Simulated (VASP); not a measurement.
# TiH (Pmm2) in VASP: notebook

TiH is run at these levels: LDA; tasks: single point.

Program: VASP 6.6.1. These are calculated values, not measurements. Logs are shortened: lines on timing, memory, paths and dates and some standing lists are left out, and cuts for length are marked.

**1. The cell of the first run**

The structure is orthorhombic, space group Pmm2 (No. 25). Conventional cell: a = 2.947 Å, b = 4.568 Å, c = 2.947 Å, α = 90.00°, β = 90.00°, γ = 90.00°. Ti (site symmetry mm2) has 4 H at 1.88 Å within 2.5 Å. Ti (site symmetry mm2) has 4 H at 1.86 Å within 2.5 Å. H (site symmetry m) has 4 Ti at 1.86 to 1.88 Å and 2 H at 2.28 Å within 2.5 Å.

**2. Single point, LDA**

The input, INCAR:

```
PREC = Accurate
ENCUT = 520
EDIFF = 1E-7
ISMEAR = -1
SIGMA = 0.1
LREAL = False
LASPH = True
NELM = 60
ALGO = Normal
ISIF = 2
LWAVE = False
LCHARG = False
NBANDS = 21
```

The input, KPOINTS:

```
Automatic mesh
0
Gamma
  8 8 5
```

The input, POSCAR:

```
TiH
1.0
    2.9474900000      0.0000000000      0.0000000000
    0.0000000000      2.9474900000      0.0000000000
    0.0000000000      0.0000000000      4.5681400000
Ti H
2 2
Direct
    0.5000000000     -0.0678543439      0.5000000000
    0.0000000000      0.5000000000      0.0000000000
    0.0000000000      0.0000000000      0.2500000000
    0.0000000000      0.0000000000      0.7500000000
```

Potentials or basis: VASP PAW LDA potentials, release 64 (Ti_sv, H).

Run with:

```
$ cat potpaw_LDA.64/Ti_sv/POTCAR potpaw_LDA.64/H/POTCAR > POTCAR
$ mpirun -np 1 vasp_std > vasp.out
```

OUTCAR:

```text
PREC = Accurate
   ENCUT = 520
   EDIFF = 1E-7
   ISMEAR = -1
   LREAL = False
   LASPH = True
   NELM = 60
   ISIF = 2

 ion  position               nearest neighbor table
   1  0.500  0.932  0.500-   3 1.88   4 1.88   3 1.88   4 1.88
   2  0.000  0.500  0.000-   3 1.86   4 1.86   3 1.86   4 1.86
   3  0.000  0.000  0.250-   2 1.86   2 1.86   1 1.88   1 1.88
   4  0.000  0.000  0.750-   2 1.86   2 1.86   1 1.88   1 1.88

  LATTYP: Found a simple tetragonal cell.
 ALAT       =     2.9474900000
 C/A-ratio  =     1.5498407119

  Lattice vectors:

 A1 = (   2.9474900000,   0.0000000000,   0.0000000000)
 A2 = (   0.0000000000,   2.9474900000,   0.0000000000)
 A3 = (   0.0000000000,   0.0000000000,   4.5681400000)

Analysis of symmetry for initial positions (statically):
=====================================================================
 Subroutine PRICEL returns:
 Original cell was already a primitive cell.

 Routine SETGRP: Setting up the symmetry group for a
 simple tetragonal supercell.

 Subroutine GETGRP returns: Found  4 space group operations
 (whereof  4 operations were pure point group operations)
 out of a pool of 16 trial point group operations.

The static configuration has the point symmetry C_2v.

Analysis of symmetry for dynamics (positions and initial velocities):
=====================================================================
 Subroutine PRICEL returns:
 Original cell was already a primitive cell.

 Routine SETGRP: Setting up the symmetry group for a
 simple tetragonal supercell.

 Subroutine GETGRP returns: Found  4 space group operations
 (whereof  4 operations were pure point group operations)
 out of a pool of 16 trial point group operations.

The dynamic configuration has the point symmetry C_2v.

 Subroutine INISYM returns: Found  4 space group operations
 (whereof  4 operations are pure point group operations),
 and found     1 'primitive' translations

----------------------------------------------------------------------------------------

                                     Primitive cell

  volume of cell :      39.6866

  direct lattice vectors                    reciprocal lattice vectors
     2.947490000  0.000000000  0.000000000     0.339271719  0.000000000  0.000000000
     0.000000000  2.947490000  0.000000000     0.000000000  0.339271719  0.000000000
     0.000000000  0.000000000  4.568140000     0.000000000  0.000000000  0.218907477

  length of vectors
     2.947490000  2.947490000  4.568140000     0.339271719  0.339271719  0.218907477

  position of ions in fractional coordinates (direct lattice)
     0.500000000  0.932145656  0.500000000
     0.000000000  0.500000000  0.000000000
     0.000000000  0.000000000  0.250000000
     0.000000000  0.000000000  0.750000000

  ion indices of the primitive-cell ions
   primitive index   ion index
                 1           1
                 2           2
                 3           3
                 4           4

----------------------------------------------------------------------------------------

 KPOINTS: Automatic mesh

Automatic generation of k-mesh.
 Grid dimensions read from file:
 generate k-points for:    8    8    5

 Generating k-lattice:

  Cartesian coordinates                     Fractional coordinates (reciprocal lattice)
     0.042408965  0.000000000  0.000000000     0.125000000  0.000000000  0.000000000
     0.000000000  0.042408965  0.000000000     0.000000000  0.125000000  0.000000000
     0.000000000  0.000000000  0.043781495     0.000000000  0.000000000  0.200000000

  Length of vectors
     0.042408965  0.042408965  0.043781495

  Shift w.r.t. Gamma in fractional coordinates (k-lattice)
     0.000000000  0.000000000  0.000000000

 Subroutine IBZKPT returns following result:
 ===========================================

 Found     75 irreducible k-points:

 Following reciprocal coordinates:
            Coordinates               Weight
  0.000000  0.000000  0.000000      1.000000
  0.125000  0.000000  0.000000      2.000000
  0.000000  0.125000  0.000000      2.000000
  0.250000  0.000000  0.000000      2.000000
  0.000000  0.250000  0.000000      2.000000
  0.375000  0.000000  0.000000      2.000000
[... 16 lines left out ...]
  0.500000  0.375000  0.000000      2.000000
 -0.375000  0.500000  0.000000      2.000000
 [... further k-points ...]
   k-points           NKPTS =     75   k-points in BZ     NKDIM =     75   number of bands    NBANDS=     21
   number of dos      NEDOS =    301   number of ions     NIONS =      4
   total plane-waves  NPLWV =  20736
   dimension x,y,z NGX =    24 NGY =   24 NGZ =   36
   dimension x,y,z NGXF=    48 NGYF=   48 NGZF=   72
   ions per type =               2   2
   NGX,Y,Z   is equivalent  to a cutoff of  13.54, 13.54, 13.10 a.u.
   NGXF,Y,Z  is equivalent  to a cutoff of  27.07, 27.07, 26.20 a.u.
 SYSTEM =  unknown system
   PREC   = accura    normal or accurate (medium, high low for compatibility)
   ISTART =      0    job   : 0-new  1-cont  2-samecut
   ICHARG =      2    charge: 1-file 2-atom 10-const
   ISPIN  =      1    spin polarized calculation?
   LNONCOLLINEAR =      F non collinear calculations
   LSORBIT =      F    spin-orbit coupling
   LASPH  =      T    aspherical Exc in radial PAW
   ENCUT  =  520.0 eV  38.22 Ry    6.18 a.u.   5.48  5.48  8.49*2*pi/ulx,y,z
   NELM   =     60;   NELMIN=  2; NELMDL= -5     # of ELM steps
   EDIFF  = 0.1E-06   stopping-criterion for ELM
   LREAL  =      F    real-space projection
   EDIFFG = 0.1E-05   stopping-criterion for IOM
   NSW    =      0    number of steps for IOM
   IBRION =     -1    ionic relax: 0-MD 1-quasi-New 2-CG
   NFREE  =      0    steps in history (QN), initial steepest desc. (CG)
   ISIF   =      2    stress and relaxation
   ISYM   =      2    0-nonsym 1-usesym 2-fastsym
   POTIM  = 0.5000    time-step for ionic-motion
   TEBEG  =    0.0;   TEEND  =   0.0 temperature during run
   PSTRESS=    0.0 pullay stress
   NELECT =      26.0000    total number of electrons
   NUPDOWN=      -1.0000    fix difference up-down
   EMIN   =  10.00;   EMAX   =-10.00  energy-range for DOS
   EFERMI =   0.00;   METHOD = LEGACY
   ISMEAR =    -1;   SIGMA  =   0.10  broadening in eV -4-tet -1-fermi 0-gaus
   EFERMI_NEDOS =   21; number of points for ismear=-14 and -15
   IALGO  =     38    algorithm
   IMIX   =      4    mixing-type and parameters
     AMIX     =   0.40;   BMIX     =  1.00
     AMIX_MAG =   1.60;   BMIX_MAG =  1.00
  volume/ion in A,a.u.               =       9.92        66.95
  Fermi-wavevector in a.u.,A,eV,Ry     =   1.421842  2.686891 27.505999  2.021634
  Thomas-Fermi vector in A             =   2.542609
   LORBIT       =      0    0 simple, 1 ext, 2 COOP (PROOUT), +10 PAW based schemes
   GGA     = CA    functional components
   LHFCALC =     F    Hartree Fock is set to
   AEXX    =    0.0000 exact exchange contribution
   IVDW    =     0    specifies the selected vdW correction
   LEPSILON=     F    determine dielectric tensor
   LRPA    =     F    only Hartree local field effects (RPA)
 non-spin polarized calculation
  energy-cutoff  :      520.00
  volume of cell :       39.69
 maximum number of plane-waves:      1085
 NGX is ok and might be reduce to    24
   NGX = 11   NGY = 11   NGZ = 17

 number of electron      26.0000000 magnetization

 Free energy of the ion-electron system (eV)
  ---------------------------------------------------
  ext. energy  EPLUGINS =         0.00000000
  ---------------------------------------------------
  free energy    TOTEN  =       -25.77028290 eV

  energy without entropy =      -25.68493858  energy(sigma->0) =      -25.72761074

 E-fermi :   7.3409     XC(G=0): -11.7238

 val. band max:        7.3392453572   @ k =   0.5000   0.0000   0.4000
 cond. band min:       7.3490979370   @ k =   0.0000   0.3750   0.4000
 fundamental gap:      0.0098525798
 Fermi energy:         7.3408573269

 k-point     1 :       0.0000    0.0000    0.0000
  band No.  band energies     occupation
      1     -48.8781      2.00000
      2     -48.7804      2.00000
      3     -25.7353      2.00000
      4     -25.3949      2.00000
      5     -25.3619      2.00000
      6     -25.2587      2.00000
[... 13 lines left out ...]
     20      10.4555      0.00000
     21      15.0152      0.00000

 k-point     2 :       0.1250    0.0000    0.0000
  band No.  band energies     occupation
      1     -48.8691      2.00000
      2     -48.7782      2.00000
      3     -25.7110      2.00000
      4     -25.4475      2.00000
      5     -25.3542      2.00000
      6     -25.2704      2.00000
[... 13 lines left out ...]
     20      10.7298      0.00000
     21      14.9377      0.00000

 k-point     3 :       0.0000    0.1250    0.0000
  band No.  band energies     occupation
      1     -48.8698      2.00000
      2     -48.7775      2.00000
      3     -25.7129      2.00000
      4     -25.4133      2.00000
      5     -25.3879      2.00000
      6     -25.2782      2.00000
[... 13 lines left out ...]
     20      10.5518      0.00000
     21      14.9133      0.00000
[... 457 lines left out ...]
 k-point    23 :       0.5000    0.3750    0.0000
  band No.  band energies     occupation
      1     -48.7742      2.00000
      2     -48.7430      2.00000
      3     -25.8005      2.00000
      4     -25.5931      2.00000
      5     -25.5259      2.00000
      6     -25.4268      2.00000
[... 13 lines left out ...]
     20      11.2331      0.00000
     21      14.9515      0.00000

 k-point    24 :      -0.3750    0.5000    0.0000
  band No.  band energies     occupation
      1     -48.7760      2.00000
      2     -48.7411      2.00000
      3     -25.7930      2.00000
      4     -25.5986      2.00000
      5     -25.5343      2.00000
      6     -25.4472      2.00000
[... 13 lines left out ...]
     20      11.2405      0.00000
     21      15.1231      0.00000

 [... further k-points ...]

------------------------ aborting loop because EDIFF is reached ----------------------------------------

  FORCE on cell =-STRESS in cart. coord.  units (eV):
  Direction    XX          YY          ZZ          XY          YZ          ZX
  --------------------------------------------------------------------------------------
  -------------------------------------------------------------------------------------
  Total       -1.7086399     -1.6686136     -1.3311795      0.0000000      0.0000000      0.0000000
  in kB      -68.9790242    -67.3631320    -53.7406735      0.0000000      0.0000000      0.0000000
  external PRESSURE =     -63.3609432 kB  Pullay stress =       0.0000000 kB

 VOLUME and BASIS-vectors are now :
 -----------------------------------------------------------------------------
  energy-cutoff  :      520.00
  volume of cell :       39.69
      direct lattice vectors                 reciprocal lattice vectors
     2.947490000  0.000000000  0.000000000     0.339271719  0.000000000  0.000000000
     0.000000000  2.947490000  0.000000000     0.000000000  0.339271719  0.000000000
     0.000000000  0.000000000  4.568140000     0.000000000  0.000000000  0.218907477

 POSITION                                       TOTAL-FORCE (eV/Angst)
 -----------------------------------------------------------------------------------
      1.47375      2.74749      2.28407         0.000000      0.660559      0.000000
      0.00000      1.47375      0.00000         0.000000     -0.282270      0.000000
      0.00000      0.00000      1.14203         0.000000     -0.189144      0.051536
      0.00000      0.00000      3.42610         0.000000     -0.189144     -0.051536
 -----------------------------------------------------------------------------------
    total drift:                                0.000000     -0.000201     -0.000000

  FREE ENERGIE OF THE ION-ELECTRON SYSTEM (eV)
  ---------------------------------------------------
  free  energy   TOTEN  =       -25.7702828959 eV

  energy  without entropy=      -25.6849385800  energy(sigma->0) =      -25.72761074
```

It took 95 s on 1 thread of Intel Xeon 8259CL, shared host; peak memory 0.18 GiB.

Results:

* Free energy: -25.7703 eV
* Pressure: -6.3 GPa
* Largest force: 0.661 eV/Å
* Band gap on the k mesh: zero (bands 13 and 14 overlap by 0.46 eV)

Forces in eV/Å, atoms in the order of the input:
```
Ti   0.000  0.661  0.000
Ti   0.000 -0.282  0.000
H    0.000 -0.189  0.052
H    0.000 -0.189 -0.052
```

Caveat: the cell stands under tension.

**3. Single point, LDA**

The input, INCAR:

```
SYSTEM = TiH
ALGO = Normal
EDIFF = 1E-6
ENCUT = 520
GGA = CA
ISIF = 2
ISMEAR = -1
LASPH = .TRUE.
LCHARG = .FALSE.
LREAL = .FALSE.
LWAVE = .FALSE.
NBANDS = 21
NELM = 100
PREC = Accurate
SIGMA = 0.1
```

The input, KPOINTS:

```
k-points
0
G
  8 8 5
  0 0 0
```

Changes to POSCAR since step 2:

```diff
@@ -8,3 +8,3 @@
 Direct
-    0.5000000000     -0.0678543439      0.5000000000
+    0.5000000000      0.0678543439      0.5000000000
     0.0000000000      0.5000000000      0.0000000000
```

Potentials or basis: VASP PAW LDA potentials, release 64 (Ti_sv, H).

Run with:

```
$ cat potpaw_LDA.64/Ti_sv/POTCAR potpaw_LDA.64/H/POTCAR > POTCAR
$ mpirun -np 1 vasp_std > vasp.out
```

It took 76 s on 1 thread of Intel Xeon 8259CL, shared host; peak memory 0.17 GiB.

It converged, with:

```yaml
Free_energy: -25.7703 eV
Pressure: -6.4 GPa
Largest_force: 0.661 eV/Å
Band_gap_on_the_k_mesh: zero (bands 13 and 14 overlap by 0.46 eV)
```

Forces on the atoms (eV/Å):
```
Ti   0.000 -0.661  0.000
Ti   0.000  0.282  0.000
H    0.000  0.189  0.052
H    0.000  0.189 -0.052
```

Stress tensor (GPa, compression positive):
```
-6.95  0.00  0.00
 0.00 -6.79  0.00
 0.00  0.00 -5.43
```

Levels at points of the mesh, in eV from the Fermi level:
```csv
k point,band 9,band 10,band 11,band 12,band 13,band 14,band 15,band 16,band 17,band 18
"(0.00, 0.00, 0.00)",-9.02,-3.70,-2.67,-2.30,-0.03,0.54,0.65,1.52,2.38,2.94
"(0.50, 0.00, 0.00)",-6.74,-5.04,-2.09,-0.71,-0.53,-0.18,1.32,1.56,1.65,2.18
"(0.00, 0.50, 0.00)",-6.68,-5.14,-2.12,-0.66,-0.61,0.04,1.28,1.50,1.52,2.35
"(0.50, 0.50, 0.00)",-6.01,-4.40,-2.51,-2.35,-1.44,2.45,2.50,2.88,2.92,3.32
```

Caveat: the cell stands under tension.
